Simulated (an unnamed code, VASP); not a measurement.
CsO7: VASP beside the unnamed code

```
Cs O
1.0
     0.00000    3.89181    3.89181
     3.89181    0.00000    3.89181
     3.89181    3.89181    0.00000
Cs O
1 7
Direct
  0.00000 0.00000 0.00000
  0.50000 0.50000 0.50000
  0.00000 0.00000 0.50000
  0.50000 0.00000 0.50000
  0.00000 0.50000 0.50000
  0.50000 0.50000 0.00000
  0.00000 0.50000 0.00000
  0.50000 0.00000 0.00000
```

Change from the starting cell: species swapped into the LiPd7 type (Fm-3m, No. 225).

Alike in both runs: task single point; functional PBE; k mesh 4 × 4 × 4; occupations gaussian, width 0.1 eV; no spin polarisation.

```csv
,VASP,unnamed code
version,VASP 6.6.1,unnamed code
potentials or method,"VASP PAW PBE potentials, release 64 (Cs_sv, O)","scalar-relativistic, plane waves, PAW"
plane-wave cutoff (eV),520,420
valence electrons in the cell,51,51
```

VASP gave:

```
gap on the k mesh at the Fermi level (eV) : none
pressure (GPa)                            : -9.4
```

Problem. What did the unnamed code give for the same quantities?

Solution. gap on the k mesh at the Fermi level (eV): none; pressure (GPa): -9.6.

A gap of «none» marks a metal or a gap that the smearing closes.

Neither program's run includes spin-orbit coupling.

Cost of the runs:

- unnamed code: 1.4 s of wall time on 1 thread of an Intel Xeon 6975P-C (Granite Rapids), started by `dft run input.yaml --threads 1 --pin off --max-ram 2048MiB --backend cpu --events-out ev --progress --plain --runs-dir out`.

Each time is that of a single run on a shared host, so it is rough. A run may also have computed things that aren't shown. The unnamed code was a development build. These times show the scale of the cost.
